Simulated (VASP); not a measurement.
# MgMoH4 (P4/mmm) in VASP: notebook

MgMoH4 is run at these levels: PBE; tasks: single point.

All numbers are computed with VASP 6.6.1; they aren't measurements. Logs are shortened: lines on timing, memory, paths and dates and some standing lists are left out, and cuts for length are marked.

## Step 1: The cell of the first run

The structure is tetragonal, space group P4/mmm (No. 123). The conventional cell has a = 3.184 Å, b = 3.184 Å, c = 4.535 Å, α = 90.00°, β = 90.00°, γ = 90.00°. Mg (site symmetry 4/mmm) has 8 H at 2.02 Å within 2.7 Å. H (site symmetry 2mm) has 2 Mo at 1.89 Å and 2 Mg at 2.02 Å and 6 H at 2.05 to 2.49 Å within 2.5 Å. Mo (site symmetry 4/mmm) has 8 H at 1.89 Å within 2.5 Å.

## Step 2: Single point, PBE, collinear spin

The input, INCAR:

```
  PREC = Accurate
  ENCUT = 520
  EDIFF = 1E-7
  ISMEAR = 0
  SIGMA = 0.1
  LREAL = False
  LASPH = True
  NELM = 150
  ALGO = Normal
  ISIF = 2
  LWAVE = False
  LCHARG = True
  ISPIN = 2
  MAGMOM = 0 0 0 0 0 1
  LORBIT = 11
  LMAXMIX = 4
  GGA = PE
  LELF = True
  LVHAR = True
  NBANDS = 23
```

The input, KPOINTS:

```
regular mesh
0
Gamma
  6 6 4
```

The input, POSCAR:

```
MgMoH4
1.0
    3.1843089308      0.0000000000      0.0000000000
    0.0000000000      3.1843089308      0.0000000000
    0.0000000000      0.0000000000      4.5347099414
Mg H Mo
1 4 1
Direct
    0.5000000000      0.5000000000      0.5000000000
    0.5000000000      0.0000000000      0.2254963085
    0.0000000000      0.5000000000      0.7745036915
    0.5000000000      0.0000000000      0.7745036915
    0.0000000000      0.5000000000      0.2254963085
    0.0000000000      0.0000000000      0.0000000000
```

Potentials or basis: VASP PAW PBE potentials, release 64 (Mg, H, Mo_sv).

On the command line:

```console
$ cat potpaw_PBE.64/Mg/POTCAR potpaw_PBE.64/H/POTCAR potpaw_PBE.64/Mo_sv/POTCAR > POTCAR
$ mpirun -np 1 vasp_std > vasp.out
```

OUTCAR:

```text
PREC = Accurate
   ENCUT = 520
   EDIFF = 1E-7
   ISMEAR = 0
   LREAL = False
   LASPH = True
   NELM = 150
   ISIF = 2
   ISPIN = 2
   LORBIT = 11
   GGA = PE

 ion  position               nearest neighbor table
   1  0.500  0.500  0.500-   2 2.02   3 2.02   4 2.02   5 2.02   2 2.02   4 2.02   3 2.02   5 2.02
                             6 3.20   6 3.20   6 3.20   6 3.20   6 3.20   6 3.20   6 3.20   6 3.20
   2  0.500  0.000  0.225-   6 1.89   6 1.89   1 2.02   1 2.02
   3  0.000  0.500  0.775-   6 1.89   6 1.89   1 2.02   1 2.02
   4  0.500  0.000  0.775-   6 1.89   6 1.89   1 2.02   1 2.02
   5  0.000  0.500  0.225-   6 1.89   6 1.89   1 2.02   1 2.02
   6  0.000  0.000  0.000-   2 1.89   3 1.89   4 1.89   5 1.89   3 1.89   5 1.89   2 1.89   4 1.89
                             1 3.20   1 3.20   1 3.20   1 3.20   1 3.20   1 3.20   1 3.20   1 3.20

  LATTYP: Found a simple tetragonal cell.
 ALAT       =     3.1843089308
 C/A-ratio  =     1.4240797736

  Lattice vectors:

 A1 = (   3.1843089308,   0.0000000000,   0.0000000000)
 A2 = (   0.0000000000,   3.1843089308,   0.0000000000)
 A3 = (   0.0000000000,   0.0000000000,   4.5347099414)

Analysis of symmetry for initial positions (statically):
=====================================================================
 Subroutine PRICEL returns:
 Original cell was already a primitive cell.

 Routine SETGRP: Setting up the symmetry group for a
 simple tetragonal supercell.

 Subroutine GETGRP returns: Found 16 space group operations
 (whereof 16 operations were pure point group operations)
 out of a pool of 16 trial point group operations.

The static configuration has the point symmetry D_4h.

Analysis of symmetry for dynamics (positions and initial velocities):
=====================================================================
 Subroutine PRICEL returns:
 Original cell was already a primitive cell.

 Routine SETGRP: Setting up the symmetry group for a
 simple tetragonal supercell.

 Subroutine GETGRP returns: Found 16 space group operations
 (whereof 16 operations were pure point group operations)
 out of a pool of 16 trial point group operations.

The dynamic configuration has the point symmetry D_4h.

Analysis of structural, dynamic, and magnetic symmetry:
=====================================================================
 Subroutine PRICEL returns:
 Original cell was already a primitive cell.

 Routine SETGRP: Setting up the symmetry group for a
 simple tetragonal supercell.

 Subroutine GETGRP returns: Found 16 space group operations
 (whereof 16 operations were pure point group operations)
 out of a pool of 16 trial point group operations.

The overall configuration has the point symmetry D_4h.

 Subroutine INISYM returns: Found 16 space group operations
 (whereof 16 operations are pure point group operations),
 and found     1 'primitive' translations

----------------------------------------------------------------------------------------

                                     Primitive cell

  volume of cell :      45.9812

  direct lattice vectors                    reciprocal lattice vectors
     3.184308931  0.000000000  0.000000000     0.314039882  0.000000000  0.000000000
     0.000000000  3.184308931  0.000000000     0.000000000  0.314039882  0.000000000
     0.000000000  0.000000000  4.534709941     0.000000000  0.000000000  0.220521271

  length of vectors
     3.184308931  3.184308931  4.534709941     0.314039882  0.314039882  0.220521271

  position of ions in fractional coordinates (direct lattice)
     0.500000000  0.500000000  0.500000000
     0.500000000  0.000000000  0.225496308
     0.000000000  0.500000000  0.774503692
     0.500000000  0.000000000  0.774503692
     0.000000000  0.500000000  0.225496308
     0.000000000  0.000000000  0.000000000

  ion indices of the primitive-cell ions
   primitive index   ion index
                 1           1
                 2           2
                 3           3
                 4           4
                 5           5
                 6           6

[... 50 lines left out ...]
  0.333333  0.000000  0.500000      4.000000
  0.500000  0.000000  0.500000      2.000000
 [... further k-points ...]
   k-points           NKPTS =     30   k-points in BZ     NKDIM =     30   number of bands    NBANDS=     23
   number of dos      NEDOS =    301   number of ions     NIONS =      6
   total plane-waves  NPLWV =  20736
   dimension x,y,z NGX =    24 NGY =   24 NGZ =   36
   dimension x,y,z NGXF=    48 NGYF=   48 NGZF=   72
   ions per type =               1   4   1
   NGX,Y,Z   is equivalent  to a cutoff of  12.53, 12.53, 13.20 a.u.
   NGXF,Y,Z  is equivalent  to a cutoff of  25.06, 25.06, 26.40 a.u.
 SYSTEM =  unknown system
   PREC   = accura    normal or accurate (medium, high low for compatibility)
   ISTART =      0    job   : 0-new  1-cont  2-samecut
   ICHARG =      2    charge: 1-file 2-atom 10-const
   ISPIN  =      2    spin polarized calculation?
   LNONCOLLINEAR =      F non collinear calculations
   LSORBIT =      F    spin-orbit coupling
   LASPH  =      T    aspherical Exc in radial PAW
   ENCUT  =  520.0 eV  38.22 Ry    6.18 a.u.   5.92  5.92  8.43*2*pi/ulx,y,z
   NELM   =    150;   NELMIN=  2; NELMDL= -5     # of ELM steps
   EDIFF  = 0.1E-06   stopping-criterion for ELM
   LREAL  =      F    real-space projection
   EDIFFG = 0.1E-05   stopping-criterion for IOM
   NSW    =      0    number of steps for IOM
   IBRION =     -1    ionic relax: 0-MD 1-quasi-New 2-CG
   NFREE  =      0    steps in history (QN), initial steepest desc. (CG)
   ISIF   =      2    stress and relaxation
   ISYM   =      2    0-nonsym 1-usesym 2-fastsym
   POTIM  = 0.5000    time-step for ionic-motion
   TEBEG  =    0.0;   TEEND  =   0.0 temperature during run
   PSTRESS=    0.0 pullay stress
   NELECT =      20.0000    total number of electrons
   NUPDOWN=      -1.0000    fix difference up-down
   EMIN   =  10.00;   EMAX   =-10.00  energy-range for DOS
   EFERMI =   0.00;   METHOD = LEGACY
   ISMEAR =     0;   SIGMA  =   0.10  broadening in eV -4-tet -1-fermi 0-gaus
   EFERMI_NEDOS =   21; number of points for ismear=-14 and -15
   IALGO  =     38    algorithm
   IMIX   =      4    mixing-type and parameters
     AMIX     =   0.40;   BMIX     =  1.00
     AMIX_MAG =   1.60;   BMIX_MAG =  1.00
  volume/ion in A,a.u.               =       7.66        51.72
  Fermi-wavevector in a.u.,A,eV,Ry     =   1.240390  2.343997 20.933474  1.538567
  Thomas-Fermi vector in A             =   2.374833
   LORBIT       =     11    0 simple, 1 ext, 2 COOP (PROOUT), +10 PAW based schemes
   GGA     = PE    functional components
   LHFCALC =     F    Hartree Fock is set to
   AEXX    =    0.0000 exact exchange contribution
   IVDW    =     0    specifies the selected vdW correction
   LEPSILON=     F    determine dielectric tensor
   LRPA    =     F    only Hartree local field effects (RPA)
 spin polarized calculation
 Gauss-broadening in eV      SIGMA  =   0.10
  energy-cutoff  :      520.00
  volume of cell :       45.98
 maximum number of plane-waves:      1272
 NGX is ok and might be reduce to    24

 number of electron      20.0000001 magnetization       0.5427458

 Free energy of the ion-electron system (eV)
  ---------------------------------------------------
  ext. energy  EPLUGINS =         0.00000000
  ---------------------------------------------------
  free energy    TOTEN  =       -26.17572952 eV

  energy without entropy =      -26.16941456  energy(sigma->0) =      -26.17257204

 E-fermi :   6.4856     XC(G=0): -10.9047

 val. band max:        6.4844356516   @ k =   0.0000   0.0000   0.0000
 cond. band min:       6.5438884800   @ k =   0.3333   0.0000   0.5000
 fundamental gap:      0.0594528284
 Fermi energy:         6.4855555134

 spin component 1

 k-point     1 :       0.0000    0.0000    0.0000
  band No.  band energies     occupation
      1     -54.6365      1.00000
      2     -28.7222      1.00000
      3     -28.7222      1.00000
      4     -28.7005      1.00000
      5      -4.4589      1.00000
      6      -0.0619      1.00000
[... 589 lines left out ...]
     21      19.2799      0.00000
     22      19.5537      0.00000

 [... further k-points ...]

 spin component 2

 k-point     1 :       0.0000    0.0000    0.0000
  band No.  band energies     occupation
      1     -54.3101      1.00000
      2     -28.3568      1.00000
      3     -28.3568      1.00000
      4     -28.3483      1.00000
      5      -4.4119      1.00000
      6       0.0103      1.00000
[... 589 lines left out ...]
     21      19.3653      0.00000
     22      19.6427      0.00000

 [... further k-points ...]

 [bands above 22 left out]

------------------------ aborting loop because EDIFF is reached ----------------------------------------

  FORCE on cell =-STRESS in cart. coord.  units (eV):
  Direction    XX          YY          ZZ          XY          YZ          ZX
  --------------------------------------------------------------------------------------
  -------------------------------------------------------------------------------------
  Total       -0.0402940     -0.0402940      0.0359123      0.0000000      0.0000000      0.0000000
  in kB       -1.4040117     -1.4040117      1.2513365      0.0000000      0.0000000      0.0000000
  external PRESSURE =      -0.5188956 kB  Pullay stress =       0.0000000 kB

 VOLUME and BASIS-vectors are now :
 -----------------------------------------------------------------------------
  energy-cutoff  :      520.00
  volume of cell :       45.98
      direct lattice vectors                 reciprocal lattice vectors
     3.184308931  0.000000000  0.000000000     0.314039882  0.000000000  0.000000000
     0.000000000  3.184308931  0.000000000     0.000000000  0.314039882  0.000000000
     0.000000000  0.000000000  4.534709941     0.000000000  0.000000000  0.220521271

 POSITION                                       TOTAL-FORCE (eV/Angst)
 -----------------------------------------------------------------------------------
      1.59215      1.59215      2.26735         0.000000      0.000000      0.000000
      1.59215      0.00000      1.02256        -0.000000      0.000000      0.012757
      0.00000      1.59215      3.51215         0.000000     -0.000000     -0.012757
      1.59215      0.00000      3.51215         0.000000      0.000000     -0.012757
      0.00000      1.59215      1.02256         0.000000     -0.000000      0.012757
      0.00000      0.00000      0.00000         0.000000      0.000000      0.000000
 -----------------------------------------------------------------------------------
    total drift:                               -0.000000      0.000000      0.000000

  FREE ENERGIE OF THE ION-ELECTRON SYSTEM (eV)
  ---------------------------------------------------
  free  energy   TOTEN  =       -26.1757295226 eV

  energy  without entropy=      -26.1694145604  energy(sigma->0) =      -26.17257204

 total charge

# of ion       s       p       d       tot
------------------------------------------
    1        0.132   0.152   0.052   0.335
    2        0.569   0.019   0.000   0.588
    3        0.569   0.019   0.000   0.588
    4        0.569   0.019   0.000   0.588
    5        0.569   0.019   0.000   0.588
    6        2.244   6.166   4.071  12.481
--------------------------------------------------
tot          4.652   6.393   4.123  15.168

 magnetization (x)

# of ion       s       p       d       tot
------------------------------------------
    1       -0.001  -0.000   0.000  -0.001
    2       -0.006   0.002   0.000  -0.004
    3       -0.006   0.002   0.000  -0.004
    4       -0.006   0.002   0.000  -0.004
    5       -0.006   0.002   0.000  -0.004
    6        0.005   0.005   0.500   0.510
--------------------------------------------------
tot         -0.019   0.011   0.500   0.493
```

It took 51 s on 1 thread of Intel Xeon Platinum 8488C (Sapphire Rapids), shared host; peak memory 0.2 GiB.

Results:

```yaml
Free_energy: -26.1757 eV
Pressure: -0.1 GPa
Largest_force: 0.013 eV/Å
Net_moment: 0.54 μB per cell
Site_moments: Mg -0.00; H -0.00; Mo +0.51 μB
Valence_electrons_inside_the_program's_atomic_spheres: Mg 0.34; H 0.59; Mo 12.48
```

Forces in eV/Å, atoms in the order of the input:
```
Mg   0.000  0.000  0.000
H    0.000  0.000  0.013
H    0.000  0.000 -0.013
H    0.000  0.000 -0.013
H    0.000  0.000  0.013
Mo   0.000  0.000  0.000
```

Stress tensor (GPa, compression positive):
```
-0.14  0.00  0.00
 0.00 -0.14  0.00
 0.00  0.00  0.13
```

Levels at points of the mesh, in eV from the Fermi level:
Spin up:
| k point | band 6 | band 7 | band 8 | band 9 | band 10 | band 11 | band 12 | band 13 | band 14 | band 15 |
| --- | --- | --- | --- | --- | --- | --- | --- | --- | --- | --- |
| (0.00, 0.00, 0.00) | -6.55 | -5.74 | -3.34 | -0.42 | -0.42 | 0.18 | 0.92 | 4.12 | 4.27 | 6.08 |
| (0.50, 0.00, 0.00) | -7.18 | -6.51 | -3.14 | -2.50 | -0.65 | -0.07 | 2.30 | 3.61 | 5.95 | 6.11 |
| (0.50, 0.50, 0.00) | -5.91 | -5.68 | -5.68 | -4.10 | -1.70 | 1.73 | 4.39 | 4.39 | 4.60 | 5.84 |
| (0.00, 0.00, 0.50) | -8.71 | -6.26 | -1.42 | -1.38 | -0.66 | -0.66 | 0.93 | 4.78 | 6.97 | 8.20 |
| (0.50, 0.00, 0.50) | -7.41 | -5.66 | -5.62 | -0.81 | -0.63 | -0.25 | 2.54 | 2.60 | 5.82 | 6.59 |
| (0.50, 0.50, 0.50) | -6.88 | -4.40 | -4.40 | -3.78 | 0.06 | 1.72 | 1.73 | 1.81 | 3.60 | 3.60 |
Spin down:
| k point | band 8 | band 9 | band 10 | band 11 | band 12 | band 13 |
| --- | --- | --- | --- | --- | --- | --- |
| (0.00, 0.00, 0.00) | -3.17 | 0.00 | 0.00 | 0.15 | 1.47 | 4.16 |
| (0.50, 0.00, 0.00) | -3.12 | -2.31 | -0.17 | 0.37 | 2.54 | 3.65 |
| (0.50, 0.50, 0.00) | -5.67 | -3.81 | -1.50 | 1.95 | 4.57 | 4.63 |
| (0.00, 0.00, 0.50) | -1.45 | -1.13 | -0.26 | -0.26 | 1.48 | 4.80 |
| (0.50, 0.00, 0.50) | -5.60 | -0.56 | -0.14 | 0.17 | 2.79 | 2.83 |
| (0.50, 0.50, 0.50) | -4.38 | -3.47 | 0.35 | 1.73 | 1.91 | 1.96 |

Caveat: a moment this small can come from the mesh or the smearing.

## Step 3: Single point, PBE (6.97 Å³/atom)

This run uses another cell than the first one, of 6.97 Å³/atom.

The input, INCAR:

```
PREC     = Accurate       # precision mode
ENCUT    = 520            # plane-wave cutoff, eV
EDIFF    = 1E-7           # SCF threshold, eV
ISMEAR   = 0              # smearing method
SIGMA    = 0.1            # smearing width, eV
LREAL    = False          # projectors in reciprocal space
LASPH    = True           # aspherical terms in the spheres
NELM     = 100            # most SCF steps
ALGO     = Normal         # electronic algorithm
ISIF     = 2              # what is computed and relaxed
LWAVE    = False          # write WAVECAR
LCHARG   = False          # write CHGCAR
GGA      = PE             # functional
NBANDS   = 19             # bands
```

The input, KPOINTS:

```
Automatic mesh
0
Gamma
  12 12 8
```

The input, POSCAR:

```
MgMoH4
1.0
    3.0919198677      0.0000000000      0.0000000000
    0.0000000000      3.0919198677      0.0000000000
    0.0000000000      0.0000000000      4.3730876051
Mg H Mo
1 4 1
Direct
    0.5000000000      0.5000000000      0.5000000000
    0.5000000000      0.0000000000      0.2318692792
    0.0000000000      0.5000000000      0.7681307208
    0.5000000000      0.0000000000      0.7681307208
    0.0000000000      0.5000000000      0.2318692792
    0.0000000000      0.0000000000      0.0000000000
```

Potentials or basis: VASP PAW PBE potentials, release 64 (Mg, H, Mo_sv).

On the command line:

```console
$ cat potpaw_PBE.64/Mg/POTCAR potpaw_PBE.64/H/POTCAR potpaw_PBE.64/Mo_sv/POTCAR > POTCAR
$ mpirun -np 1 vasp_std > vasp.out
```

Run time: 49 s. Hardware: 1 thread of Intel Xeon Platinum 8488C (Sapphire Rapids), shared host; peak memory 0.25 GiB.

It converged, with:

- Free energy: -26.0256 eV
- Pressure: 13.0 GPa
- Largest force: 0.010 eV/Å
- Band gap on the k mesh: zero (bands 10 and 11 overlap by 0.86 eV)

Forces on the atoms (eV/Å):
```
Mg   0.000  0.000  0.000
H    0.000  0.000  0.010
H    0.000  0.000 -0.010
H    0.000  0.000 -0.010
H    0.000  0.000  0.010
Mo   0.000  0.000  0.000
```

Stress tensor (GPa, compression positive):
```
13.00  0.00  0.00
 0.00 13.00  0.00
 0.00  0.00 12.87
```

Levels at points of the mesh, in eV from the Fermi level:
| k point | band 6 | band 7 | band 8 | band 9 | band 10 | band 11 | band 12 | band 13 | band 14 | band 15 |
| --- | --- | --- | --- | --- | --- | --- | --- | --- | --- | --- |
| (0.00, 0.00, 0.00) | -6.97 | -5.95 | -3.60 | -0.26 | -0.26 | 0.16 | 1.35 | 4.17 | 5.04 | 6.44 |
| (0.50, 0.00, 0.00) | -7.54 | -6.93 | -3.26 | -2.71 | -0.49 | 0.16 | 2.75 | 3.81 | 6.59 | 6.74 |
| (0.50, 0.50, 0.00) | -6.30 | -5.95 | -5.95 | -4.43 | -1.89 | 2.14 | 4.81 | 5.01 | 5.14 | 6.42 |
| (0.00, 0.00, 0.50) | -9.26 | -6.61 | -1.73 | -1.46 | -0.55 | -0.55 | 1.37 | 5.19 | 7.52 | 8.67 |
| (0.50, 0.00, 0.50) | -7.73 | -6.03 | -5.78 | -0.80 | -0.46 | -0.08 | 3.06 | 3.10 | 6.18 | 6.69 |
| (0.50, 0.50, 0.50) | -7.41 | -4.43 | -4.43 | -4.08 | 0.23 | 1.77 | 1.92 | 2.14 | 4.05 | 4.05 |

Caveat: the cell stands under pressure.

The gap in the log of VASP goes by the Fermi energy; the results here count the filled bands.